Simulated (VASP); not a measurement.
Input of a VASP 6.6.1 run:

INCAR

```
ALGO = Normal
EDIFF = 1E-6
ENCUT = 600
GGA = PE
GGA_COMPAT = F
ISIF = 2
ISMEAR = -1
LASPH = T
LCHARG = F
LREAL = F
LWAVE = F
NBANDS = 14
NELM = 120
PREC = Accurate
SIGMA = 0.05
```

File KPOINTS:

```
k-points
0
Gamma
  13 13 13
```

File POSCAR:

```
Re
1.0
    0.0000000000      2.8069054387      2.8069054387
    2.8069054387      0.0000000000      2.8069054387
    2.8069054387      2.8069054387      0.0000000000
Re
2
Direct
    1.0000000000      1.0000000000      1.0000000000
    0.2500000000      0.2500000000      0.2500000000
```

Potentials or basis: VASP PAW PBE potentials, release 64 (Re).

Command:

```console
$ cat potpaw_PBE.64/Re/POTCAR > POTCAR
$ mpirun -np 1 vasp_std > vasp.out
```

**Question.** What does it give for the band gap on the k mesh?

**Answer.** Zero (bands 7 and 8 overlap by 1.12 eV).

**Question.** Predict the pressure.

**Answer.** 2.0 GPa.

Caveat: spin-orbit coupling is left out, which moves the levels of the heavy elements.

Time and hardware: the PBE single point behind this (2 atoms in its input) took 80 s (wall time) on one MPI rank of Intel Xeon (Emerald Rapids). The host was shared, so the time is rough.
